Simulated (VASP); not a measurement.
# MoSeS in VASP: single point with PBEsol+D4

Aim: the single point of MoSeS with PBEsol+D4.

Program: VASP 6.6.1. These are calculated values, not measurements. Logs are shortened: lines on timing, memory, paths and dates and some standing lists are left out, and cuts for length are marked.

## Step 1: The cell of the first run

The cell holds a slab with vacuum, 3 atoms: a = 3.187 Å, b = 3.187 Å, c = 24.600 Å, α = 90.00°, β = 90.00°, γ = 120.00°.

## Step 2: Single point, PBEsol+D4

INCAR

```
SYSTEM = MoSeS
PREC = Accurate
ENCUT = 400
EDIFF = 1E-6
ISMEAR = 0
SIGMA = 0.04
LREAL = .FALSE.
LASPH = .TRUE.
NELM = 120
ALGO = Normal
ISIF = 2
LWAVE = .FALSE.
LCHARG = .FALSE.
LDIPOL = .TRUE.
IDIPOL = 3
DIPOL = 0.5 0.5 0.373
GGA = PS
IVDW = 13
NBANDS = 20
GGA_COMPAT = .FALSE.
NELMDL = -8
```

KPOINTS

```
Automatic mesh
0
G
  12 12 1
  0 0 0
```

POSCAR

```
MoSeS
1.0
    3.1874516748      0.0000000000      0.0000000000
   -1.5937258374      2.7604141237      0.0000000000
    0.0000000000      0.0000000000     24.6000000000
S Mo Se
1 1 1
Direct
    0.6666666667      0.3333333333      0.3081665325
    0.3333333333      0.6666666667      0.3702231183
    0.6666666667      0.3333333333      0.4393807237
```

Potentials or basis: VASP PAW PBE potentials, release 64 (S, Mo_sv, Se).

Command:

```console
$ cat potpaw_PBE.64/S/POTCAR potpaw_PBE.64/Mo_sv/POTCAR potpaw_PBE.64/Se/POTCAR > POTCAR
$ mpirun -np 1 vasp_std > vasp.out
```

OUTCAR:

```text
SYSTEM = MoSeS
   PREC = Accurate
   ENCUT = 400
   EDIFF = 1E-6
   ISMEAR = 0
   LREAL = .FALSE.
   LASPH = .TRUE.
   NELM = 120
   ISIF = 2
   GGA = PS
   IVDW = 13
   NELMDL = -8

 ion  position               nearest neighbor table
   1  0.667  0.333  0.308-   2 2.39   2 2.39   2 2.39
   2  0.333  0.667  0.370-   1 2.39   1 2.39   1 2.39   3 2.51   3 2.51   3 2.51
   3  0.667  0.333  0.439-   2 2.51   2 2.51   2 2.51

  LATTYP: Found a hexagonal cell.
 ALAT       =     3.1874516748
 C/A-ratio  =     7.7177640667

  Lattice vectors:

 A1 = (   3.1874516748,   0.0000000000,   0.0000000000)
 A2 = (  -1.5937258374,   2.7604141237,   0.0000000000)
 A3 = (   0.0000000000,   0.0000000000,  24.6000000000)

Analysis of symmetry for initial positions (statically):
=====================================================================
 Subroutine PRICEL returns:
 Original cell was already a primitive cell.

 Routine SETGRP: Setting up the symmetry group for a
 hexagonal supercell.

 Subroutine GETGRP returns: Found  6 space group operations
 (whereof  6 operations were pure point group operations)
 out of a pool of 24 trial point group operations.

The static configuration has the point symmetry C_3v.

Analysis of symmetry for dynamics (positions and initial velocities):
=====================================================================
 Subroutine PRICEL returns:
 Original cell was already a primitive cell.

 Routine SETGRP: Setting up the symmetry group for a
 hexagonal supercell.

 Subroutine GETGRP returns: Found  6 space group operations
 (whereof  6 operations were pure point group operations)
 out of a pool of 24 trial point group operations.

The dynamic configuration has the point symmetry C_3v.

 Subroutine INISYM returns: Found  6 space group operations
 (whereof  6 operations are pure point group operations),
 and found     1 'primitive' translations

----------------------------------------------------------------------------------------

                                     Primitive cell

  volume of cell :     216.4477

  direct lattice vectors                    reciprocal lattice vectors
     3.187451675  0.000000000  0.000000000     0.313730247  0.181132242  0.000000000
    -1.593725837  2.760414124  0.000000000     0.000000000  0.362264485  0.000000000
     0.000000000  0.000000000 24.600000000     0.000000000  0.000000000  0.040650407

  length of vectors
     3.187451675  3.187451675 24.600000000     0.362264485  0.362264485  0.040650407

  position of ions in fractional coordinates (direct lattice)
     0.666666667  0.333333333  0.308166533
     0.333333333  0.666666667  0.370223118
     0.666666667  0.333333333  0.439380724

  ion indices of the primitive-cell ions
   primitive index   ion index
                 1           1
                 2           2
                 3           3

----------------------------------------------------------------------------------------

 KPOINTS: Automatic mesh

Automatic generation of k-mesh.
 Grid dimensions read from file:
 generate k-points for:   12   12    1

 Generating k-lattice:

  Cartesian coordinates                     Fractional coordinates (reciprocal lattice)
     0.026144187  0.015094354  0.000000000     0.083333333  0.000000000  0.000000000
     0.000000000  0.030188707  0.000000000     0.000000000  0.083333333  0.000000000
     0.000000000  0.000000000  0.040650407     0.000000000  0.000000000  1.000000000

  Length of vectors
     0.030188707  0.030188707  0.040650407

  Shift w.r.t. Gamma in fractional coordinates (k-lattice)
     0.000000000  0.000000000  0.000000000

 Subroutine IBZKPT returns following result:
 ===========================================

 Found     19 irreducible k-points:

 Following reciprocal coordinates:
            Coordinates               Weight
  0.000000  0.000000  0.000000      1.000000
  0.083333 -0.000000  0.000000      6.000000
  0.166667 -0.000000  0.000000      6.000000
  0.250000  0.000000  0.000000      6.000000
  0.333333  0.000000  0.000000      6.000000
  0.416667  0.000000  0.000000      6.000000
[... 11 lines left out ...]
  0.333333  0.250000  0.000000     12.000000
  0.333333  0.333333  0.000000      2.000000
   k-points           NKPTS =     19   k-points in BZ     NKDIM =     19   number of bands    NBANDS=     20
   number of dos      NEDOS =    301   number of ions     NIONS =      3
   total plane-waves  NPLWV =  92160
   dimension x,y,z NGX =    24 NGY =   24 NGZ =  160
   dimension x,y,z NGXF=    48 NGYF=   48 NGZF=  320
   ions per type =               1   1   1
   NGX,Y,Z   is equivalent  to a cutoff of  12.52, 12.52, 10.81 a.u.
   NGXF,Y,Z  is equivalent  to a cutoff of  25.04, 25.04, 21.63 a.u.
 SYSTEM =  MoSeS
   PREC   = accura    normal or accurate (medium, high low for compatibility)
   ISTART =      0    job   : 0-new  1-cont  2-samecut
   ICHARG =      2    charge: 1-file 2-atom 10-const
   ISPIN  =      1    spin polarized calculation?
   LNONCOLLINEAR =      F non collinear calculations
   LSORBIT =      F    spin-orbit coupling
   LASPH  =      T    aspherical Exc in radial PAW
   ENCUT  =  400.0 eV  29.40 Ry    5.42 a.u.   5.20  5.20 40.12*2*pi/ulx,y,z
   NELM   =    120;   NELMIN=  2; NELMDL= -8     # of ELM steps
   EDIFF  = 0.1E-05   stopping-criterion for ELM
   LREAL  =      F    real-space projection
[... 7 lines left out ...]
   TEBEG  =    0.0;   TEEND  =   0.0 temperature during run
   PSTRESS=    0.0 pullay stress
   NELECT =      26.0000    total number of electrons
   NUPDOWN=      -1.0000    fix difference up-down
   EMIN   =  10.00;   EMAX   =-10.00  energy-range for DOS
   EFERMI =   0.00;   METHOD = LEGACY
   ISMEAR =     0;   SIGMA  =   0.04  broadening in eV -4-tet -1-fermi 0-gaus
   EFERMI_NEDOS =   21; number of points for ismear=-14 and -15
   IALGO  =     38    algorithm
   IMIX   =      4    mixing-type and parameters
     AMIX     =   0.40;   BMIX     =  1.00
     AMIX_MAG =   1.60;   BMIX_MAG =  1.00
  volume/ion in A,a.u.               =      72.15       486.89
  Fermi-wavevector in a.u.,A,eV,Ry     =   0.807759  1.526443  8.877449  0.652474
  Thomas-Fermi vector in A             =   1.916438
   LORBIT       =      0    0 simple, 1 ext, 2 COOP (PROOUT), +10 PAW based schemes
   GGA     = PS    functional components
   LHFCALC =     F    Hartree Fock is set to
   AEXX    =    0.0000 exact exchange contribution
   IVDW    =    13    specifies the selected vdW correction
   LEPSILON=     F    determine dielectric tensor
   LRPA    =     F    only Hartree local field effects (RPA)
 non-spin polarized calculation
 Gauss-broadening in eV      SIGMA  =   0.04
  energy-cutoff  :      400.00
  volume of cell :      216.45
 maximum number of plane-waves:      3961
 NGX is ok and might be reduce to    24
   NGX = 11   NGY = 11   NGZ = 81

 dipolmoment           0.000000      0.000000      0.000020 electrons x Angstroem

 number of electron      25.9999998 magnetization

 dipolmoment           0.000000      0.000000     -0.034457 electrons x Angstroem

 Free energy of the ion-electron system (eV)
  ---------------------------------------------------
  ext. energy  EPLUGINS =         0.00000000
  ---------------------------------------------------
  free energy    TOTEN  =       -22.47739968 eV

  energy without entropy =      -22.47739968  energy(sigma->0) =      -22.47739968

 E-fermi :  -2.3285     XC(G=0):  -3.2465

 val. band max:       -2.5075880926   @ k =   0.3333   0.3333   0.0000
 cond. band min:      -0.7698536696   @ k =   0.1667   0.1667   0.0000
 fundamental gap:      1.7377344230
 Fermi energy:        -2.3284663593

 k-point     1 :       0.0000    0.0000    0.0000
  band No.  band energies     occupation
      1     -63.1510      2.00000
      2     -37.3815      2.00000
      3     -37.1207      2.00000
      4     -37.1207      2.00000
      5     -16.9333      2.00000
      6     -15.5566      2.00000
[... 12 lines left out ...]
     19       3.1417      0.00000
     20       3.1535      0.00000

 k-point     2 :       0.0833   -0.0000    0.0000
  band No.  band energies     occupation
      1     -63.1485      2.00000
      2     -37.3763      2.00000
      3     -37.1462      2.00000
      4     -37.1264      2.00000
      5     -16.8267      2.00000
      6     -15.5038      2.00000
[... 12 lines left out ...]
     19       3.2912      0.00000
     20       3.3229      0.00000

 k-point     3 :       0.1667   -0.0000    0.0000
  band No.  band energies     occupation
      1     -63.1416      2.00000
      2     -37.3620      2.00000
      3     -37.2159      2.00000
      4     -37.1423      2.00000
      5     -16.5217      2.00000
      6     -15.3533      2.00000
[... 12 lines left out ...]
     19       3.6963      0.00000
     20       3.7386      0.00000

 k-point     4 :       0.2500    0.0000    0.0000
  band No.  band energies     occupation
      1     -63.1322      2.00000
      2     -37.3425      2.00000
      3     -37.3099      2.00000
      4     -37.1639      2.00000
      5     -16.0637      2.00000
      6     -15.1306      2.00000
[... 12 lines left out ...]
     19       4.3061      0.00000
     20       4.3803      0.00000

 k-point     5 :       0.3333    0.0000    0.0000
  band No.  band energies     occupation
      1     -63.1228      2.00000
      2     -37.4026      2.00000
      3     -37.3229      2.00000
      4     -37.1855      2.00000
      5     -15.5391      2.00000
      6     -14.8820      2.00000
[... 12 lines left out ...]
     19       4.9301      0.00000
     20       5.1677      0.00000
[... 238 lines left out ...]
      6     -14.4978      2.00000
[... 12 lines left out ...]
     19       6.1665      0.00000
     20       6.6653      0.00000

 k-point    17 :       0.2500    0.2500    0.0000
  band No.  band energies     occupation
      1     -63.1133      2.00000
      2     -37.4252      2.00000
      3     -37.3034      2.00000
      4     -37.2778      2.00000
      5     -14.9499      2.00000
      6     -14.5777      2.00000
[... 12 lines left out ...]
     19       5.6204      0.00000
     20       6.0003      0.00000

 k-point    18 :       0.3333    0.2500    0.0000
  band No.  band energies     occupation
      1     -63.1099      2.00000
      2     -37.4297      2.00000
      3     -37.3151      2.00000
      4     -37.2962      2.00000
      5     -14.7118      2.00000
      6     -14.4440      2.00000
[... 12 lines left out ...]
     19       5.4688      0.00000
     20       6.5785      0.00000

 k-point    19 :       0.3333    0.3333    0.0000
  band No.  band energies     occupation
      1     -63.1086      2.00000
      2     -37.4018      2.00000
      3     -37.3585      2.00000
      4     -37.2936      2.00000
      5     -14.6277      2.00000
      6     -14.3886      2.00000
[... 12 lines left out ...]
     19       4.6783      0.00000
     20       6.9547      0.00000

------------------------ aborting loop because EDIFF is reached ----------------------------------------

 vacuum level on the upper side and lower side of the slab       (xc-potential included)        -0.353         0.338

  DFT-D4 for vdW energy calculation

  Edisp (eV):   -0.54083

  FORCE on cell =-STRESS in cart. coord.  units (eV):
  Direction    XX          YY          ZZ          XY          YZ          ZX
  --------------------------------------------------------------------------------------
  -------------------------------------------------------------------------------------
  Total      -0.09509    -0.09509    -0.02171    -0.00000     0.00000     0.00000
  in kB      -0.70385    -0.70385    -0.16072    -0.00000     0.00000     0.00000
  external pressure =       -0.52 kB  Pullay stress =        0.00 kB

 VOLUME and BASIS-vectors are now :
 -----------------------------------------------------------------------------
  energy-cutoff  :      400.00
  volume of cell :      216.45
      direct lattice vectors                 reciprocal lattice vectors
     3.187451675  0.000000000  0.000000000     0.313730247  0.181132242  0.000000000
    -1.593725837  2.760414124  0.000000000     0.000000000  0.362264485  0.000000000
     0.000000000  0.000000000 24.600000000     0.000000000  0.000000000  0.040650407

 POSITION                                       TOTAL-FORCE (eV/Angst)
 -----------------------------------------------------------------------------------
      1.59373      0.92014      7.58090         0.000000      0.000000     -0.014194
     -0.00000      1.84028      9.10749        -0.000000      0.000000     -0.022297
      1.59373      0.92014     10.80877        -0.000000      0.000000      0.036491
 -----------------------------------------------------------------------------------
    total drift:                                0.000000     -0.000000      0.000121

  FREE ENERGIE OF THE ION-ELECTRON SYSTEM (eV)
  ---------------------------------------------------
  free  energy   TOTEN  =       -23.0182262343 eV

  energy  without entropy=      -23.0182262343  energy(sigma->0) =      -23.01822623

 vacuum level on the upper side and lower side of the slab         2.784         3.492
```

It took 4.9 min on 1 thread of AMD EPYC 7R43 (Zen 3), shared host; peak memory 0.24 GiB.

What came out:

* Free energy: -23.0182 eV
* Largest force: 0.036 eV/Å
* Band gap on the k mesh: 1.74 eV (least direct gap 1.76 eV)
* Dispersion energy per atom: -0.180 eV

Forces in eV/Å, atoms in the order of the input:
```
S    0.000  0.000 -0.014
Mo   0.000  0.000 -0.022
Se   0.000  0.000  0.036
```

Caveat: the PAW data sets were made with another functional, which shifts forces and pressure a little.
